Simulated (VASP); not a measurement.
# CuCl (zinc blende type) in VASP: a series of runs

Runs on CuCl (zinc blende type). Level: HSE06. Tasks: single point.

Everything below comes from runs of VASP 6.6.1. Logs are shortened: lines on timing, memory, paths and dates and some standing lists are left out, and cuts for length are marked.

## (1) The cell of the first run

The structure is trigonal, space group R3m (No. 160). The conventional cell has a = 3.833 Å, b = 3.833 Å, c = 9.388 Å, α = 90.00°, β = 90.00°, γ = 120.00°. Within 3.0 Å of Cu (site symmetry 3m) lie 4 Cl at 2.29 to 2.37 Å. Cl (site symmetry 3m) has 4 Cu at 2.29 to 2.37 Å within 3.0 Å.

## (2) Single point, HSE06

File POSCAR:

```
CuCl
1.0
    0.0000000000      2.7100000000      2.7100000000
    2.7100000000      0.0000000000      2.7100000000
    2.7100000000      2.7100000000      0.0000000000
Cu Cl
1 1
Direct
    0.0063913314      0.0063913314      0.0063913314
    0.2500000000      0.2500000000      0.2500000000
```

File INCAR.step1:

```
SYSTEM = CuCl
PREC = Accurate
ENCUT = 520
EDIFF = 1E-5
ISMEAR = -1
SIGMA = 0.05
LREAL = .False.
LASPH = .True.
NELM = 120
ALGO = Normal
ISIF = 2
LWAVE = .True.
LCHARG = .False.
NBANDS = 16
GGA = PE
GGA_COMPAT = .False.
```

File INCAR.step2:

```
SYSTEM = CuCl
PREC = Accurate
ENCUT = 520
EDIFF = 1E-6
ISMEAR = -1
SIGMA = 0.05
LREAL = .False.
LASPH = .True.
NELM = 120
ALGO = Normal
ISIF = 2
LWAVE = .False.
LCHARG = .False.
GGA = PE
LHFCALC = .True.
HFSCREEN = 0.2079
PRECFOCK = Normal
NBANDS = 16
ISTART = 1
GGA_COMPAT = .False.
```

File KPOINTS:

```
Automatic mesh
0
Gamma
  4 4 4
  0 0 0
```

Potentials or basis: VASP PAW PBE potentials, release 64 (Cu, Cl).

The run is started by

```sh
$ cat potpaw_PBE.64/Cu/POTCAR potpaw_PBE.64/Cl/POTCAR > POTCAR
$ cp INCAR.step1 INCAR
$ mpirun -np 1 vasp_std > vasp.out
$ cp INCAR.step2 INCAR
$ mpirun -np 1 vasp_std > vasp.out
```

OUTCAR:

```text
SYSTEM = CuCl
   PREC = Accurate
   ENCUT = 520
   EDIFF = 1E-6
   ISMEAR = -1
   LREAL = .False.
   LASPH = .True.
   NELM = 120
   ISIF = 2
   GGA = PE
   LHFCALC = .True.
   HFSCREEN = 0.2079
   PRECFOCK = Normal
   ISTART = 1

 ion  position               nearest neighbor table
   1  0.006  0.006  0.006-   2 2.29   2 2.37   2 2.37   2 2.37
   2  0.250  0.250  0.250-   1 2.29   1 2.37   1 2.37   1 2.37

  LATTYP: Found a face centered cubic cell.
 ALAT       =     5.4200000000

  Lattice vectors:

 A1 = (   0.0000000000,   2.7100000000,   2.7100000000)
 A2 = (   2.7100000000,   0.0000000000,   2.7100000000)
 A3 = (   2.7100000000,   2.7100000000,   0.0000000000)

Analysis of symmetry for initial positions (statically):
=====================================================================
 Subroutine PRICEL returns:
 Original cell was already a primitive cell.

 Routine SETGRP: Setting up the symmetry group for a
 face centered cubic supercell.

 Subroutine GETGRP returns: Found  6 space group operations
 (whereof  6 operations were pure point group operations)
 out of a pool of 48 trial point group operations.

The static configuration has the point symmetry C_3v.

Analysis of symmetry for dynamics (positions and initial velocities):
=====================================================================
 Subroutine PRICEL returns:
 Original cell was already a primitive cell.

 Routine SETGRP: Setting up the symmetry group for a
 face centered cubic supercell.

 Subroutine GETGRP returns: Found  6 space group operations
 (whereof  6 operations were pure point group operations)
 out of a pool of 48 trial point group operations.

The dynamic configuration has the point symmetry C_3v.

 Subroutine INISYM returns: Found  6 space group operations
 (whereof  6 operations are pure point group operations),
 and found     1 'primitive' translations

----------------------------------------------------------------------------------------

                                     Primitive cell

  volume of cell :      39.8050

  direct lattice vectors                    reciprocal lattice vectors
     0.000000000  2.710000000  2.710000000    -0.184501845  0.184501845  0.184501845
     2.710000000  0.000000000  2.710000000     0.184501845 -0.184501845  0.184501845
     2.710000000  2.710000000  0.000000000     0.184501845  0.184501845 -0.184501845

  length of vectors
     3.832518754  3.832518754  3.832518754     0.319566570  0.319566570  0.319566570

  position of ions in fractional coordinates (direct lattice)
     0.006391331  0.006391331  0.006391331
     0.250000000  0.250000000  0.250000000

  ion indices of the primitive-cell ions
   primitive index   ion index
                 1           1
                 2           2

----------------------------------------------------------------------------------------

 KPOINTS: Automatic mesh

Automatic generation of k-mesh.
 Grid dimensions read from file:
 generate k-points for:    4    4    4

 Generating k-lattice:

  Cartesian coordinates                     Fractional coordinates (reciprocal lattice)
    -0.046125461  0.046125461  0.046125461     0.250000000  0.000000000  0.000000000
     0.046125461 -0.046125461  0.046125461     0.000000000  0.250000000  0.000000000
     0.046125461  0.046125461 -0.046125461     0.000000000  0.000000000  0.250000000

  Length of vectors
     0.079891642  0.079891642  0.079891642

  Shift w.r.t. Gamma in fractional coordinates (k-lattice)
     0.000000000  0.000000000  0.000000000

 Subroutine IBZKPT returns following result:
 ===========================================

 Found     13 irreducible k-points:

 Following reciprocal coordinates:
            Coordinates               Weight
  0.000000  0.000000  0.000000      1.000000
  0.250000  0.000000  0.000000      6.000000
  0.250000  0.250000  0.250000      2.000000
  0.500000  0.000000  0.000000      3.000000
  0.500000  0.500000  0.500000      1.000000
  0.250000  0.250000  0.000000      6.000000
  0.500000  0.250000  0.000000     12.000000
  0.250000  0.250000 -0.250000      6.000000
  0.500000  0.250000  0.500000      6.000000
 -0.250000  0.250000  0.000000      6.000000
  0.250000  0.250000  0.500000      6.000000
  0.500000  0.500000  0.000000      3.000000
 -0.250000  0.500000  0.250000      6.000000
   k-points           NKPTS =     13   k-points in BZ     NKDIM =     64   number of bands    NBANDS=     16
   number of dos      NEDOS =    301   number of ions     NIONS =      2
   total plane-waves  NPLWV =  27000
   dimension x,y,z NGX =    30 NGY =   30 NGZ =   30
   dimension x,y,z NGXF=    60 NGYF=   60 NGZF=   60
   ions per type =               1   1
   NGX,Y,Z   is equivalent  to a cutoff of  13.01, 13.01, 13.01 a.u.
   NGXF,Y,Z  is equivalent  to a cutoff of  26.03, 26.03, 26.03 a.u.
 SYSTEM =  CuCl
   PREC   = accura    normal or accurate (medium, high low for compatibility)
   ISTART =      1    job   : 0-new  1-cont  2-samecut
   ICHARG =      0    charge: 1-file 2-atom 10-const
   ISPIN  =      1    spin polarized calculation?
   LNONCOLLINEAR =      F non collinear calculations
   LSORBIT =      F    spin-orbit coupling
   LASPH  =      T    aspherical Exc in radial PAW
   ENCUT  =  520.0 eV  38.22 Ry    6.18 a.u.   7.13  7.13  7.13*2*pi/ulx,y,z
   NELM   =    120;   NELMIN=  2; NELMDL=  0     # of ELM steps
   EDIFF  = 0.1E-05   stopping-criterion for ELM
   LREAL  =      F    real-space projection
   EDIFFG = 0.1E-04   stopping-criterion for IOM
   NSW    =      0    number of steps for IOM
   IBRION =     -1    ionic relax: 0-MD 1-quasi-New 2-CG
   NFREE  =      0    steps in history (QN), initial steepest desc. (CG)
   ISIF   =      2    stress and relaxation
   ISYM   =      3    0-nonsym 1-usesym 2-fastsym
   POTIM  = 0.5000    time-step for ionic-motion
   TEBEG  =    0.0;   TEEND  =   0.0 temperature during run
   PSTRESS=    0.0 pullay stress
   NELECT =      18.0000    total number of electrons
   NUPDOWN=      -1.0000    fix difference up-down
   EMIN   =  10.00;   EMAX   =-10.00  energy-range for DOS
   EFERMI =   0.00;   METHOD = LEGACY
   ISMEAR =    -1;   SIGMA  =   0.05  broadening in eV -4-tet -1-fermi 0-gaus
   EFERMI_NEDOS =   21; number of points for ismear=-14 and -15
   IALGO  =     38    algorithm
   IMIX   =      1    mixing-type and parameters
     AMIX     =   0.40;   BMIX     =  1.00
     AMIX_MAG =   1.60;   BMIX_MAG =  1.00
  volume/ion in A,a.u.               =      19.90       134.31
  Fermi-wavevector in a.u.,A,eV,Ry     =   1.256569  2.374571 21.483135  1.578966
  Thomas-Fermi vector in A             =   2.390271
   LORBIT       =      0    0 simple, 1 ext, 2 COOP (PROOUT), +10 PAW based schemes
   GGA     = PE    functional components
   LHFCALC =     T    Hartree Fock is set to
   PRECFOCK=normal    Normal, Fast or Accurate (Low or Medium for compatibility)
   ENCUT4O =  -1.0   cutoff for four orbital integrals eV
   NKREDX  =     1    reduce k-point grid by
   NKREDY  =     1    reduce k-point grid by
   NKREDZ  =     1    reduce k-point grid by
   AEXX    =    0.2500 exact exchange contribution
   HFSCREEN=    0.2079 screening length (either q_TF or 0.3 A-1)
   HFSCREENC=   0.2079 screening length for correlation (either q_TF or 0.3 A-1)
   ENCUTFOCK=  -1.0 apply spherical cutoff to Coloumb kernel
   IVDW    =     0    specifies the selected vdW correction
   LEPSILON=     F    determine dielectric tensor
   LRPA    =     F    only Hartree local field effects (RPA)
 non-spin polarized calculation
  energy-cutoff  :      520.00
  volume of cell :       39.81
 maximum number of plane-waves:      1090
 NGX is ok and might be reduce to    30
  NGX = 24; NGY = 24; NGZ = 24

 number of electron      17.9999998 magnetization

 Free energy of the ion-electron system (eV)
  ---------------------------------------------------
  ext. energy  EPLUGINS =         0.00000000
  ---------------------------------------------------
  free energy    TOTEN  =        -7.53689971 eV

  energy without entropy =       -7.53689971  energy(sigma->0) =       -7.53689971

 E-fermi :   3.6773     XC(G=0):  -7.7343

 val. band max:        2.6506031560   @ k =   0.0000   0.0000   0.0000
 cond. band min:       4.9291391484   @ k =   0.0000   0.0000   0.0000
 fundamental gap:      2.2785359924
 Fermi energy:         3.6773301132

 k-point     1 :       0.0000    0.0000    0.0000
  band No.  band energies     occupation
      1     -15.3374      2.00000
      2      -2.4760      2.00000
      3      -2.2971      2.00000
      4      -2.2971      2.00000
      5       0.7711      2.00000
      6       0.7711      2.00000
[... 8 lines left out ...]
     15      16.3354      0.00000
     16      17.3663      0.00000

 k-point     2 :       0.2500    0.0000    0.0000
  band No.  band energies     occupation
      1     -15.1108      2.00000
      2      -3.1216      2.00000
      3      -2.3971      2.00000
      4      -2.2778      2.00000
      5       0.7617      2.00000
      6       0.7723      2.00000
[... 8 lines left out ...]
     15      15.5378      0.00000
     16      16.7654      0.00000

 k-point     3 :       0.2500    0.2500    0.2500
  band No.  band energies     occupation
      1     -15.1060      2.00000
      2      -3.2439      2.00000
      3      -2.2300      2.00000
      4      -2.2300      2.00000
      5       0.7519      2.00000
      6       0.7519      2.00000
[... 8 lines left out ...]
     15      15.4662      0.00000
     16      16.7683      0.00000

 k-point     4 :       0.5000    0.0000    0.0000
  band No.  band energies     occupation
      1     -14.8663      2.00000
      2      -3.8369      2.00000
      3      -2.3526      2.00000
      4      -2.2709      2.00000
      5       0.8234      2.00000
      6       0.8566      2.00000
[... 8 lines left out ...]
     15      17.6906      0.00000
     16      17.8450      0.00000
[... 115 lines left out ...]
 k-point    11 :       0.2500    0.2500    0.5000
  band No.  band energies     occupation
      1     -14.8683      2.00000
      2      -3.4376      2.00000
      3      -2.7059      2.00000
      4      -2.2006      2.00000
      5       0.7135      2.00000
      6       0.7682      2.00000
[... 8 lines left out ...]
     15      17.7017      0.00000
     16      18.6295      0.00000

 k-point    12 :       0.5000    0.5000    0.0000
  band No.  band energies     occupation
      1     -14.7120      2.00000
      2      -3.8591      2.00000
      3      -2.3753      2.00000
      4      -2.2393      2.00000
      5       0.6843      2.00000
      6       0.9431      2.00000
[... 8 lines left out ...]
     15      17.6561      0.00000
     16      18.6389      0.00000

 k-point    13 :      -0.2500    0.5000    0.2500
  band No.  band energies     occupation
      1     -14.7094      2.00000
      2      -3.2579      2.00000
      3      -3.0669      2.00000
      4      -2.3537      2.00000
      5       0.6542      2.00000
      6       0.6815      2.00000
[... 8 lines left out ...]
     15      18.3437      0.00000
     16      18.5257      0.00000

------------------------ aborting loop because EDIFF is reached ----------------------------------------

  FORCE on cell =-STRESS in cart. coord.  units (eV):
  Direction    XX          YY          ZZ          XY          YZ          ZX
  --------------------------------------------------------------------------------------
  -------------------------------------------------------------------------------------
  Total        0.1459947      0.1459947      0.1459947      0.1351898      0.1351898      0.1351898
  in kB        5.8763807      5.8763807      5.8763807      5.4414735      5.4414735      5.4414735
  external PRESSURE =       5.8763807 kB  Pullay stress =       0.0000000 kB

 VOLUME and BASIS-vectors are now :
 -----------------------------------------------------------------------------
  energy-cutoff  :      520.00
  volume of cell :       39.81
      direct lattice vectors                 reciprocal lattice vectors
     0.000000000  2.710000000  2.710000000    -0.184501845  0.184501845  0.184501845
     2.710000000  0.000000000  2.710000000     0.184501845 -0.184501845  0.184501845
     2.710000000  2.710000000  0.000000000     0.184501845  0.184501845 -0.184501845

 POSITION                                       TOTAL-FORCE (eV/Angst)
 -----------------------------------------------------------------------------------
      0.03464      0.03464      0.03464        -0.085570     -0.085570     -0.085570
      1.35500      1.35500      1.35500         0.085570      0.085570      0.085570
 -----------------------------------------------------------------------------------
    total drift:                               -0.000551     -0.000409     -0.000116

  FREE ENERGIE OF THE ION-ELECTRON SYSTEM (eV)
  ---------------------------------------------------
  free  energy   TOTEN  =        -7.5368997071 eV

  energy  without entropy=       -7.5368997071  energy(sigma->0) =       -7.53689971
```

It took 16 min on 1 thread of Intel Xeon 8259CL, shared host; peak memory 0.27 GiB.

What came out:

| Property | Result |
| --- | --- |
| Free energy | -7.5369 eV |
| Pressure | 0.6 GPa |
| Largest force | 0.148 eV/Å |
| Band gap on the k mesh | 2.28 eV |

Forces in eV/Å, atoms in the order of the input:
```
Cu  -0.086 -0.086 -0.086
Cl   0.086  0.086  0.086
```

Levels at points of the mesh, in eV from the valence-band top:
```tsv
k point	band 7	band 8	band 9	band 10	band 11	band 12
(0.00, 0.00, 0.00)	-0.11	-0.11	0.00	2.28	8.61	8.61
(0.50, 0.00, 0.00)	-1.74	-0.71	-0.66	4.71	8.58	8.84
(0.50, 0.50, 0.50)	-1.81	-0.84	-0.84	4.79	8.69	9.06
(0.50, 0.50, 0.00)	-1.64	-1.48	-1.39	4.97	6.34	10.65
```

Caveat: the k points lie up to 0.50 Å⁻¹ apart; the PAW data sets were made with another functional, which shifts forces and pressure a little.

## (3) Single point, HSE06

POSCAR is that of step 2.

File INCAR.step1:

```
PREC = Accurate
ENCUT = 520
EDIFF = 1E-5
ISMEAR = -1
SIGMA = 0.05
LREAL = F
LASPH = T
NELM = 120
ALGO = Normal
ISIF = 2
LWAVE = T
GGA = PE
NBANDS = 16
GGA_COMPAT = F
```

File INCAR.step2:

```
PREC = Accurate
ENCUT = 520
EDIFF = 1E-6
ISMEAR = -1
SIGMA = 0.05
LREAL = F
LASPH = T
NELM = 120
ALGO = Normal
ISIF = 2
LWAVE = F
LCHARG = T
GGA = PE
LHFCALC = T
HFSCREEN = 0.2079
PRECFOCK = Normal
LELF = T
LVHAR = T
ISTART = 1
NBANDS = 16
GGA_COMPAT = F
```

File KPOINTS:

```
Automatic mesh
0
Gamma
  4 4 4
```

Potentials or basis: VASP PAW PBE potentials, release 64 (Cu, Cl).

The run is started by

```sh
$ cat potpaw_PBE.64/Cu/POTCAR potpaw_PBE.64/Cl/POTCAR > POTCAR
$ cp INCAR.step1 INCAR
$ mpirun -np 1 vasp_std > vasp.out
$ cp INCAR.step2 INCAR
$ mpirun -np 1 vasp_std > vasp.out
```

OUTCAR:

```text
PREC = Accurate
   ENCUT = 520
   EDIFF = 1E-6
   ISMEAR = -1
   LREAL = F
   LASPH = T
   NELM = 120
   ISIF = 2
   GGA = PE
   LHFCALC = T
   HFSCREEN = 0.2079
   PRECFOCK = Normal
   ISTART = 1

 ion  position               nearest neighbor table
   1  0.006  0.006  0.006-   2 2.29   2 2.37   2 2.37   2 2.37
   2  0.250  0.250  0.250-   1 2.29   1 2.37   1 2.37   1 2.37

  LATTYP: Found a face centered cubic cell.
[... 430 lines left out ...]
     16      18.5257      0.00000

------------------------ aborting loop because EDIFF is reached ----------------------------------------

  FORCE on cell =-STRESS in cart. coord.  units (eV):
  Direction    XX          YY          ZZ          XY          YZ          ZX
  --------------------------------------------------------------------------------------
  -------------------------------------------------------------------------------------
  Total        0.1459947      0.1459947      0.1459947      0.1351898      0.1351898      0.1351898
  in kB        5.8763807      5.8763807      5.8763807      5.4414735      5.4414735      5.4414735
  external PRESSURE =       5.8763807 kB  Pullay stress =       0.0000000 kB

 VOLUME and BASIS-vectors are now :
 -----------------------------------------------------------------------------
  energy-cutoff  :      520.00
  volume of cell :       39.81
      direct lattice vectors                 reciprocal lattice vectors
     0.000000000  2.710000000  2.710000000    -0.184501845  0.184501845  0.184501845
     2.710000000  0.000000000  2.710000000     0.184501845 -0.184501845  0.184501845
     2.710000000  2.710000000  0.000000000     0.184501845  0.184501845 -0.184501845

 POSITION                                       TOTAL-FORCE (eV/Angst)
 -----------------------------------------------------------------------------------
      0.03464      0.03464      0.03464        -0.085570     -0.085570     -0.085570
      1.35500      1.35500      1.35500         0.085570      0.085570      0.085570
 -----------------------------------------------------------------------------------
    total drift:                               -0.000551     -0.000409     -0.000116

  FREE ENERGIE OF THE ION-ELECTRON SYSTEM (eV)
  ---------------------------------------------------
  free  energy   TOTEN  =        -7.5368997071 eV

  energy  without entropy=       -7.5368997071  energy(sigma->0) =       -7.53689971
```

Run time: 14 min. Hardware: 1 thread of Intel Xeon 8259CL, shared host; peak memory 0.27 GiB.

Results:

- Free energy: -7.5369 eV
- Pressure: 0.6 GPa
- Largest force: 0.148 eV/Å
- Band gap on the k mesh: 2.28 eV

Forces on the atoms (eV/Å):
```
Cu  -0.086 -0.086 -0.086
Cl   0.086  0.086  0.086
```

Levels at points of the mesh, in eV from the valence-band top:
```tsv
k point	band 5	band 6	band 7	band 8	band 9	band 10	band 11	band 12	band 13	band 14
(0.00, 0.00, 0.00)	-1.88	-1.88	-0.11	-0.11	0.00	2.28	8.61	8.61	8.63	13.68
(0.50, 0.00, 0.00)	-1.83	-1.79	-1.74	-0.71	-0.66	4.71	8.58	8.84	9.12	13.83
(0.50, 0.50, 0.50)	-1.82	-1.82	-1.81	-0.84	-0.84	4.79	8.69	9.06	9.06	13.77
(0.50, 0.50, 0.00)	-1.97	-1.71	-1.64	-1.48	-1.39	4.97	6.34	10.65	13.08	13.19
```

Caveat: the k points lie up to 0.50 Å⁻¹ apart; the PAW data sets were made with another functional, which shifts forces and pressure a little.

## (4) Single point, HSE06

Changes to POSCAR since step 3:

```diff
@@ -8,3 +8,3 @@
 Direct
-    0.0063913314      0.0063913314      0.0063913314
+    0.0000000000      0.0000000000      0.0000000000
     0.2500000000      0.2500000000      0.2500000000
```

File INCAR.step1:

```
ALGO = Normal
EDIFF = 1E-5
ENCUT = 520
GGA = PE
GGA_COMPAT = F
ISIF = 2
ISMEAR = -1
LASPH = T
LCHARG = F
LREAL = F
LWAVE = T
NBANDS = 16
NELM = 120
PREC = Accurate
SIGMA = 0.02
```

File INCAR.step2:

```
ALGO = Normal
EDIFF = 1E-6
ENCUT = 520
GGA = PE
GGA_COMPAT = F
HFSCREEN = 0.2079
ISIF = 2
ISMEAR = -1
ISTART = 1
LASPH = T
LCHARG = F
LHFCALC = T
LREAL = F
LWAVE = F
NBANDS = 16
NELM = 120
PREC = Accurate
PRECFOCK = Normal
SIGMA = 0.02
```

File KPOINTS:

```
k-points
0
Gamma
  6 6 6
```

The run is started by

```sh
$ cat potpaw_PBE.64/Cu/POTCAR potpaw_PBE.64/Cl/POTCAR > POTCAR
$ cp INCAR.step1 INCAR
$ mpirun -np 1 vasp_std > vasp.out
$ cp INCAR.step2 INCAR
$ mpirun -np 1 vasp_std > vasp.out
```

Run time: 30 min. Hardware: 1 thread of AMD EPYC 7R13 (Zen 3), shared host; peak memory 0.26 GiB.

It converged, with:

```yaml
Free_energy: -7.5484 eV
Pressure: 0.4 GPa
Band_gap_on_the_k_mesh: 2.33 eV
```

Levels at points of the mesh, in eV from the valence-band top:
```
           k point  band 7  band 8  band 9  band 10  band 11  band 12
(0.00, 0.00, 0.00)    0.00    0.00    0.00     2.33     8.67     8.67
(0.50, 0.00, 0.00)   -1.69   -0.65   -0.65     4.79     8.67     9.06
(0.50, 0.50, 0.00)   -1.58   -1.36   -1.36     5.04     6.41    10.71
```

Caveat: the PAW data sets were made with another functional, which shifts forces and pressure a little.
